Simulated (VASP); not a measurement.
# BaTiO3 in VASP: single point with PBE+U

Aim: the single point of BaTiO3 with PBE+U.

Everything below comes from runs of VASP 6.6.1. Logs are shortened: lines on timing, memory, paths and dates and some standing lists are left out, and cuts for length are marked.

**1. The cell of the first run**

The cell holds a slab with vacuum, 5 atoms: a = 3.994 Å, b = 4.075 Å, c = 12.857 Å, α = 90.00°, β = 90.00°, γ = 87.90°.

**2. Single point, PBE+U, collinear spin, zero start**

The input, INCAR:

```
  PREC = Accurate
  ENCUT = 520
  EDIFF = 1E-6
  ISMEAR = -1
  SIGMA = 0.1
  LREAL = False
  LASPH = True
  NELM = 200
  ALGO = Normal
  ISIF = 2
  LWAVE = False
  LCHARG = False
  ISPIN = 2
  MAGMOM = 0 0 0 0 0
  LORBIT = 11
  LMAXMIX = 4
  LDAU = True
  LDAUTYPE = 1
  LDAUL = -1 2 -1
  LDAUU = 0 3.97 0
  LDAUJ = 0 0.56 0
  LDAUPRINT = 1
  GGA = PE
  NBANDS = 32
  GGA_COMPAT = False
  NELMDL = -8
```

The input, KPOINTS:

```
Automatic mesh
0
Gamma
  5 5 1
  0.5 0.5 0
```

The input, POSCAR:

```
BaTiO3
1.0
    3.9944840000      0.0000000000      0.0000000000
    0.1491540000      4.0723280000      0.0000000000
    0.0000000000      0.0000000000     12.8574450000
Ba Ti O
1 1 3
Direct
    1.0001964484      0.9725708824      0.0846066269
    0.4961153124      0.4614280365      0.2149395493
    1.0069688027      0.4929630211      0.2256090394
    0.5032141127      0.4826012116      0.0729963109
    0.5068973238      0.9996398485      0.2231054735
```

Potentials or basis: VASP PAW PBE potentials, release 64 (Ba_sv, Ti_sv, O).

Run with:

```sh
$ cat potpaw_PBE.64/Ba_sv/POTCAR potpaw_PBE.64/Ti_sv/POTCAR potpaw_PBE.64/O/POTCAR > POTCAR
$ mpirun -np 1 vasp_std > vasp.out
```

OUTCAR:

```text
PREC = Accurate
   ENCUT = 520
   EDIFF = 1E-6
   ISMEAR = -1
   LREAL = False
   LASPH = True
   NELM = 200
   ISIF = 2
   ISPIN = 2
   LORBIT = 11
   GGA = PE
   NELMDL = -8

 ion  position               nearest neighbor table
   1  0.000  0.973  0.085-   5 2.66   3 2.67   5 2.70   4 2.78   3 2.79   4 2.83   4 2.87   4 2.95
                             2 3.25   2 3.28   2 3.32   2 3.39
   2  0.496  0.461  0.215-   4 1.83   5 1.88   3 1.96   3 2.05   5 2.20   1 3.25   1 3.28   1 3.32
                             1 3.39
   3  0.007  0.493  0.226-   2 1.96   2 2.05   1 2.67   1 2.79
   4  0.503  0.483  0.073-   2 1.83   1 2.78   1 2.83   1 2.87   1 2.95
   5  0.507  1.000  0.223-   2 1.88   2 2.20   1 2.66   1 2.70

  LATTYP: Found a simple monoclinic cell.
 ALAT       =     3.9944840000
 B/A-ratio  =     3.2187999752
 C/A-ratio  =     1.0201714561
 COS(beta)  =    -0.0366016826

  Lattice vectors:

 A1 = (   3.9944840000,   0.0000000000,   0.0000000000)
 A2 = (   0.0000000000,   0.0000000000,  12.8574450000)
 A3 = (  -0.1491540000,  -4.0723280000,   0.0000000000)

Analysis of symmetry for initial positions (statically):
=====================================================================
 Subroutine PRICEL returns:
 Original cell was already a primitive cell.

 Routine SETGRP: Setting up the symmetry group for a
 simple monoclinic supercell.

 Subroutine GETGRP returns: Found  1 space group operations
 (whereof  1 operations were pure point group operations)
 out of a pool of  4 trial point group operations.

The static configuration has the point symmetry C_1 .

Analysis of symmetry for dynamics (positions and initial velocities):
=====================================================================
 Subroutine PRICEL returns:
 Original cell was already a primitive cell.

 Routine SETGRP: Setting up the symmetry group for a
 simple monoclinic supercell.

 Subroutine GETGRP returns: Found  1 space group operations
 (whereof  1 operations were pure point group operations)
 out of a pool of  4 trial point group operations.

The dynamic configuration has the point symmetry C_1 .

Analysis of structural, dynamic, and magnetic symmetry:
=====================================================================
 Subroutine PRICEL returns:
 Original cell was already a primitive cell.

 Routine SETGRP: Setting up the symmetry group for a
 simple monoclinic supercell.

 Subroutine GETGRP returns: Found  1 space group operations
 (whereof  1 operations were pure point group operations)
 out of a pool of  4 trial point group operations.

The overall configuration has the point symmetry C_1 .

 Subroutine INISYM returns: Found  1 space group operations
 (whereof  1 operations are pure point group operations),
 and found     1 'primitive' translations

----------------------------------------------------------------------------------------

                                     Primitive cell

  volume of cell :     209.1501

  direct lattice vectors                    reciprocal lattice vectors
     3.994484000  0.000000000  0.000000000     0.250345226 -0.009169200  0.000000000
     0.149154000  4.072328000  0.000000000     0.000000000  0.245559788  0.000000000
     0.000000000  0.000000000 12.857445000     0.000000000  0.000000000  0.077775950

  length of vectors
     3.994484000  4.075058559 12.857445000     0.250513086  0.245559788  0.077775950

  position of ions in fractional coordinates (direct lattice)
     0.000196448  0.972570882  0.084606627
     0.496115312  0.461428037  0.214939549
     0.006968803  0.492963021  0.225609039
     0.503214113  0.482601212  0.072996311
     0.506897324  0.999639849  0.223105473

  ion indices of the primitive-cell ions
   primitive index   ion index
                 1           1
                 2           2
                 3           3
                 4           4
                 5           5

----------------------------------------------------------------------------------------

 KPOINTS: Automatic mesh

Automatic generation of k-mesh.
 Grid dimensions read from file:
 generate k-points for:    5    5    1

 Generating k-lattice:

  Cartesian coordinates                     Fractional coordinates (reciprocal lattice)
     0.050069045 -0.001833840  0.000000000     0.200000000  0.000000000  0.000000000
     0.000000000  0.049111958  0.000000000     0.000000000  0.200000000  0.000000000
[... 42 lines left out ...]
   LSORBIT =      F    spin-orbit coupling
   LASPH  =      T    aspherical Exc in radial PAW
   ENCUT  =  520.0 eV  38.22 Ry    6.18 a.u.   7.43  7.58 23.91*2*pi/ulx,y,z
   NELM   =    200;   NELMIN=  2; NELMDL= -8     # of ELM steps
   EDIFF  = 0.1E-05   stopping-criterion for ELM
   LREAL  =      F    real-space projection
   EDIFFG = 0.1E-04   stopping-criterion for IOM
   NSW    =      0    number of steps for IOM
   IBRION =     -1    ionic relax: 0-MD 1-quasi-New 2-CG
   NFREE  =      0    steps in history (QN), initial steepest desc. (CG)
   ISIF   =      2    stress and relaxation
   ISYM   =      2    0-nonsym 1-usesym 2-fastsym
   POTIM  = 0.5000    time-step for ionic-motion
   TEBEG  =    0.0;   TEEND  =   0.0 temperature during run
   PSTRESS=    0.0 pullay stress
   NELECT =      40.0000    total number of electrons
   NUPDOWN=      -1.0000    fix difference up-down
   EMIN   =  10.00;   EMAX   =-10.00  energy-range for DOS
   EFERMI =   0.00;   METHOD = LEGACY
   ISMEAR =    -1;   SIGMA  =   0.10  broadening in eV -4-tet -1-fermi 0-gaus
   EFERMI_NEDOS =   21; number of points for ismear=-14 and -15
   IALGO  =     38    algorithm
   IMIX   =      4    mixing-type and parameters
     AMIX     =   0.40;   BMIX     =  1.00
     AMIX_MAG =   1.60;   BMIX_MAG =  1.00
  volume/ion in A,a.u.               =      41.83       282.28
  Fermi-wavevector in a.u.,A,eV,Ry     =   0.943211  1.782410 12.104378  0.889647
  Thomas-Fermi vector in A             =   2.070896
   LORBIT       =     11    0 simple, 1 ext, 2 COOP (PROOUT), +10 PAW based schemes
 LDA+U is selected, type is set to LDAUTYPE =  1
   angular momentum for each species LDAUL =    -1    2   -1
   U (eV)           for each species LDAUU =   0.0  4.0  0.0
   J (eV)           for each species LDAUJ =   0.0  0.6  0.0
   GGA     = PE    functional components
   LHFCALC =     F    Hartree Fock is set to
   AEXX    =    0.0000 exact exchange contribution
   IVDW    =     0    specifies the selected vdW correction
   LEPSILON=     F    determine dielectric tensor
   LRPA    =     F    only Hartree local field effects (RPA)
 spin polarized calculation
  energy-cutoff  :      520.00
  volume of cell :      209.15
 maximum number of plane-waves:      5648
 NGX is ok and might be reduce to    30
   NGX = 15   NGY = 15   NGZ = 47

 number of electron      39.9999997 magnetization       0.0000000

atom =   2  type =  2  l = 2

 onsite density matrix

spin component  1

  0.1181 -0.0001 -0.0001  0.0028 -0.0048
 -0.0001  0.1210 -0.0106 -0.0013  0.0094
 -0.0001 -0.0106  0.2645 -0.0038  0.0035
  0.0028 -0.0013 -0.0038  0.1188 -0.0031
 -0.0048  0.0094  0.0035 -0.0031  0.2410

spin component  2

  0.1181 -0.0001 -0.0001  0.0028 -0.0048
 -0.0001  0.1210 -0.0106 -0.0013  0.0094
 -0.0001 -0.0106  0.2645 -0.0038  0.0035
  0.0028 -0.0013 -0.0038  0.1188 -0.0031
 -0.0048  0.0094  0.0035 -0.0031  0.2410

 occupancies and eigenvectors

  o =  0.1153  v = -0.7014  0.2560  0.0353  0.6635 -0.0309  0.0000  0.0000  0.0000  0.0000  0.0000      0.0000  0.0000  0.0000  0.0000  0.0000  0.0000  0.0000  0.0000  0.0000  0.0000
  o =  0.1153  v =  0.0000  0.0000  0.0000  0.0000  0.0000 -0.7014  0.2560  0.0353  0.6635 -0.0309      0.0000  0.0000  0.0000  0.0000  0.0000  0.0000  0.0000  0.0000  0.0000  0.0000
  o =  0.1194  v = -0.4790 -0.8573 -0.0688 -0.1699  0.0448  0.0000  0.0000  0.0000  0.0000  0.0000      0.0000  0.0000  0.0000  0.0000  0.0000  0.0000  0.0000  0.0000  0.0000  0.0000
  o =  0.1194  v =  0.0000  0.0000  0.0000  0.0000  0.0000 -0.4790 -0.8573 -0.0688 -0.1700  0.0448      0.0000  0.0000  0.0000  0.0000  0.0000  0.0000  0.0000  0.0000  0.0000  0.0000
  o =  0.1213  v = -0.5263  0.4333  0.0142 -0.7277 -0.0742  0.0000  0.0000  0.0000  0.0000  0.0000      0.0000  0.0000  0.0000  0.0000  0.0000  0.0000  0.0000  0.0000  0.0000  0.0000
  o =  0.1213  v =  0.0000  0.0000  0.0000  0.0000  0.0000 -0.5263  0.4333  0.0142 -0.7277 -0.0742      0.0000  0.0000  0.0000  0.0000  0.0000  0.0000  0.0000  0.0000  0.0000  0.0000
  o =  0.2417  v = -0.0391  0.0872 -0.1147 -0.0228  0.9885  0.0000  0.0000  0.0000  0.0000  0.0000      0.0000  0.0000  0.0000  0.0000  0.0000  0.0000  0.0000  0.0000  0.0000  0.0000
  o =  0.2417  v =  0.0000  0.0000  0.0000  0.0000  0.0000 -0.0391  0.0872 -0.1147 -0.0228  0.9885      0.0000  0.0000  0.0000  0.0000  0.0000  0.0000  0.0000  0.0000  0.0000  0.0000
  o =  0.2657  v =  0.0052  0.0648 -0.9903  0.0276 -0.1198  0.0000  0.0000  0.0000  0.0000  0.0000      0.0000  0.0000  0.0000  0.0000  0.0000  0.0000  0.0000  0.0000  0.0000  0.0000
  o =  0.2657  v =  0.0000  0.0000  0.0000  0.0000  0.0000  0.0052  0.0648 -0.9903  0.0276 -0.1198      0.0000  0.0000  0.0000  0.0000  0.0000  0.0000  0.0000  0.0000  0.0000  0.0000

 number of electron      39.9999997 magnetization      -0.0000000

 Free energy of the ion-electron system (eV)
  ---------------------------------------------------
  ext. energy  EPLUGINS =         0.00000000
  ---------------------------------------------------
  free energy    TOTEN  =       -36.10165566 eV

  energy without entropy =      -36.10165479  energy(sigma->0) =      -36.10165523

 E-fermi :  -0.4047     XC(G=0):  -4.4924

 val. band max:       -1.6775523357   @ k =   0.5000   0.5000   0.0000
 cond. band min:       1.0064837749   @ k =  -0.1000   0.1000   0.0000
 fundamental gap:      2.6840361107
 Fermi energy:        -0.4046955909

 spin component 1

 k-point     1 :       0.1000    0.1000    0.0000
  band No.  band energies     occupation
      1     -59.2053      1.00000
      2     -35.5717      1.00000
      3     -35.3787      1.00000
      4     -35.3324      1.00000
      5     -27.6000      1.00000
      6     -18.5194      1.00000
[... 444 lines left out ...]
     31       6.6196      0.00000
     32       6.8895      0.00000
 Fermi energy:        -0.4046955909

 spin component 2

 k-point     1 :       0.1000    0.1000    0.0000
  band No.  band energies     occupation
      1     -59.2053      1.00000
      2     -35.5717      1.00000
      3     -35.3787      1.00000
      4     -35.3324      1.00000
      5     -27.6000      1.00000
      6     -18.5194      1.00000
[... 444 lines left out ...]
     31       6.6197      0.00000
     32       6.8896      0.00000

------------------------ aborting loop because EDIFF is reached ----------------------------------------

  FORCE on cell =-STRESS in cart. coord.  units (eV):
  Direction    XX          YY          ZZ          XY          YZ          ZX
  --------------------------------------------------------------------------------------
  -------------------------------------------------------------------------------------
  Total       -1.0919287     -0.8796720      1.1717686     -1.6580028     -0.0997484     -0.0443382
  in kB       -8.3646304     -6.7386550      8.9762371    -12.7009944     -0.7641145     -0.3396489
  external PRESSURE =      -2.0423494 kB  Pullay stress =       0.0000000 kB

 VOLUME and BASIS-vectors are now :
 -----------------------------------------------------------------------------
  energy-cutoff  :      520.00
  volume of cell :      209.15
      direct lattice vectors                 reciprocal lattice vectors
     3.994484000  0.000000000  0.000000000     0.250345226 -0.009169200  0.000000000
     0.149154000  4.072328000  0.000000000     0.000000000  0.245559788  0.000000000
     0.000000000  0.000000000 12.857445000     0.000000000  0.000000000  0.077775950

 POSITION                                       TOTAL-FORCE (eV/Angst)
 -----------------------------------------------------------------------------------
      0.14585      3.96063      1.08783         0.010564      0.032398     -0.289219
      2.05055      1.87909      2.76357         0.126705      0.363836      0.330597
      0.10136      2.00751      2.90076        -0.120252     -0.030745      0.180245
      2.08206      1.96531      0.93855         0.004430      0.001368     -0.421593
      2.17389      4.07086      2.86857        -0.021446     -0.366857      0.199970
 -----------------------------------------------------------------------------------
    total drift:                                0.000371      0.000253      0.000250

  FREE ENERGIE OF THE ION-ELECTRON SYSTEM (eV)
  ---------------------------------------------------
  free  energy   TOTEN  =       -36.1016556647 eV

  energy  without entropy=      -36.1016547914  energy(sigma->0) =      -36.10165523

 total charge

# of ion       s       p       d       tot
------------------------------------------
    1        2.010   5.614   0.363   7.987
    2        2.230   6.246   1.699  10.175
    3        1.563   3.451   0.000   5.014
    4        1.570   3.428   0.000   4.998
    5        1.566   3.449   0.000   5.015
--------------------------------------------------
tot          8.939  22.188   2.062  33.189

 magnetization (x)

# of ion       s       p       d       tot
------------------------------------------
    1       -0.000  -0.000   0.000  -0.000
    2       -0.000  -0.000  -0.000  -0.000
    3       -0.000  -0.000   0.000  -0.000
    4        0.000  -0.000   0.000  -0.000
    5       -0.000   0.000   0.000   0.000
--------------------------------------------------
tot         -0.000  -0.000   0.000  -0.000
```

Run time: 7.9 min. Hardware: 1 thread of Intel Xeon 8259CL, shared host; peak memory 0.4 GiB.

What came out:

```yaml
Free_energy: -36.1017 eV
Largest_force: 0.508 eV/Å
Band_gap_on_the_k_mesh: 2.68 eV (least direct gap 3.35 eV)
Net_moment: 0.00 μB per cell
Valence_electrons_inside_the_program's_atomic_spheres: Ba 7.99; Ti 10.18; O 5.01, 5.00 (each value once)
```

Forces in eV/Å, atoms in the order of the input:
```
Ba   0.011  0.032 -0.289
Ti   0.127  0.364  0.331
O   -0.120 -0.031  0.180
O    0.004  0.001 -0.422
O   -0.021 -0.367  0.200
```

Eigenvalues of the final occupation matrices:
```csv
site,spin,trace,eigenvalues
site 2 d,1,0.86,0.12 0.12 0.12 0.24 0.27
site 2 d,2,0.86,0.12 0.12 0.12 0.24 0.27
```

Caveat: there is no dipole correction, which matters where the two faces differ; spin-orbit coupling is left out, which moves the levels of the heavy elements.
